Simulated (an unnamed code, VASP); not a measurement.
## Al16Si in VASP and in the unnamed code

```
Al Si
1.0
    -4.03893    4.03893    4.03893
     4.03893   -4.03893    4.03893
     4.03893    4.03893   -4.03893
Al Si
16 1
Cartesian
  0.0141 0.1091 -0.0501
  3.7262 2.0715 -2.0885
  4.0690 0.1084 -0.0445
  4.4062 -1.9669 1.9476
  2.0449 4.0806 -2.2208
  2.0448 1.9257 0.1916
  2.0376 -0.3258 1.7930
  2.0393 -1.7421 4.2588
  0.3681 3.9347 0.0653
  0.0308 1.8629 2.0539
  -0.3130 -0.1029 4.1011
  4.0525 1.8625 2.0599
  -1.9947 4.0065 2.2843
  -1.9943 2.0015 3.7628
  2.0493 5.0742 1.9910
  2.0495 0.9383 4.0584
  2.0390 3.0052 3.0206
```

Alike in both runs: task single point; functional r2SCAN; k mesh 3 × 3 × 3; occupations methfessel-paxton of order 1, width 0.1 eV; no spin polarisation.

```csv
,VASP,unnamed code
version,VASP 6.6.1,unnamed code
potentials or method,"VASP PAW PBE potentials, release 64 (Al, Si)",plane-wave PAW DFT
plane-wave cutoff (eV),440,500
valence electrons in the cell,52,52
```

|  | VASP | unnamed code | unnamed code less VASP |
| --- | --- | --- | --- |
| rms of the force components (eV/Å) | 0.022 | 0.021 | -0.0004 |

VASP's potentials were made for PBE, not for r2SCAN. Atom by atom the forces differ by 0.001 eV/Å (rms over components). With one functional, cell and mesh, what is left measures potentials, basis and numerics.

The k mesh is coarse, so the values compare programs but aren't converged.

Run times:

|  | VASP | unnamed code |
| --- | --- | --- |
| wall time | not given | 3.9 s |
| run on | 1 core | 8 threads |
| processor | Intel Xeon 8259CL | Intel Xeon Platinum 8375C (Ice Lake) |
| launch command | `mpirun -np 1 vasp_std > vasp.out` | `dft run input.yaml --threads 8 --pin off --max-ram 19783MiB --backend cpu --events-out ev --progress --plain --runs-dir out` |

Each run was timed once on a host shared with other jobs, which can slow it. A time includes anything else that the run computed. The unnamed code was a development build. These times show the scale of the cost.
